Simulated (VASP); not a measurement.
Crystal: TiSe.

```
Ti Se
1.0
     3.20359    0.00000    0.00000
     0.00000    3.20359    0.00000
     0.00000    0.00000    3.20359
Ti Se
1 1
Cartesian
  0.0000 0.0000 0.0000
  1.6018 1.6018 1.6018
```

- Program: VASP 6.6.1
- Task: relaxation of cell and atoms
- Functional: B3LYP
- Potentials or basis: VASP PAW PBE potentials, release 64 (Ti_sv, Se)
- Cutoff: 500 eV
- k mesh: 4 × 4 × 4
- Occupations: fermi-dirac, width 0.05 eV
- Spin: no spin polarisation

At the start: pressure 4.3 GPa; volume 16.44 Å³/atom.

Question: How do energy, volume and symmetry change on relaxing?

Answer: Over 3 steps the energy falls by 8.1 meV/atom and the volume is 17.05 Å³/atom (+3.7 %); space group Pm-3m (No. 221, to 0.1 Å) before and after.

The path:
```
step  energy change (eV)  largest force (eV/Å)  pressure (GPa)  volume (Å³)
   1              0.0000                0.0000            4.34        32.88
   2             -0.0075                0.0000           -2.84        35.04
   3             -0.0162                0.0000           -0.06        34.11
```

Final structure:
```
Ti Se
1.0
     3.24295    0.00000    0.00000
     0.00000    3.24295    0.00000
     0.00000    0.00000    3.24295
Ti Se
1 1
Cartesian
  0.0000 0.0000 0.0000
  1.6215 1.6215 1.6215
```

Caveat: the k points lie up to 0.48 Å⁻¹ apart in the final cell, too coarse for converged energies and pressures of a metal; the PAW data sets were made with another functional, which shifts forces and pressure a little.

The B3LYP cell relaxation behind this (2 atoms in its input) took 32 min on one MPI rank of virtual AMD Turin. Command: `mpirun -np 1 vasp_std > vasp.out`. The host was shared with other jobs.
